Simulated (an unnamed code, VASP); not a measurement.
## Two plane-wave programs on Ca2Ge3N

```xyz
6
Lattice="4.1336 0.0000 0.0000 -2.0668 3.5798 0.0000 0.0000 0.0000 8.3531" Properties=species:S:1:pos:R:3 pbc="T T T"
Ca    0.0000    0.0000    1.9134
Ca    0.0000    0.0000    6.4396
Ge    0.0000    2.3866    4.1765
Ge    2.0668    1.1933    0.0000
Ge    2.0668    1.1933    4.1765
N     0.0000    2.3866    0.0000
```

Change from the starting cell: species swapped into the Eu2Ge3Au type (P-6m2, No. 187).

Alike in both runs: functional PBE; k mesh 6 × 6 × 2; occupations gaussian, width 0.1 eV; no spin polarisation.

The unnamed code relaxed the structure, and its values are those at the end. VASP's run is a single point on that final structure, the one shown.

|  | VASP | unnamed code |
| --- | --- | --- |
| version | VASP 6.6.1 | unnamed code |
| potentials or method | VASP PAW PBE potentials, release 64 (Ca_sv, Ge_d, N) | scalar-relativistic, plane waves, PAW |
| plane-wave cutoff (eV) | 520 | 420 |
| valence electrons in the cell | 67 | 67 |

The unnamed code gave:

```
gap on the k mesh at the Fermi level (eV) : none
pressure (GPa)                            : 0.0
rms of the force components (eV/Å)        : 0.012
```

Which values does VASP return?

gap on the k mesh at the Fermi level (eV): none; pressure (GPa): 0.1; rms of the force components (eV/Å): 0.011.

A gap of «none» marks a metal or a gap that the smearing closes. The functional is the same, so the differences come from potentials, cutoffs and numerics.

The k mesh is coarse, so the values compare programs but aren't converged.

How long it took:

- unnamed code: 28 s of wall time on 1 thread of an Intel Xeon Platinum 8259CL (Skylake/Cascade Lake), started by `dft run input.yaml --threads 1 --pin off --max-ram 2560MiB --backend cpu --events-out ev --progress --plain --runs-dir out`.

Each run was timed once on a shared host, so it is rough. The unnamed code's time covers its whole relaxation, of 4 steps. The unnamed code was a development build.
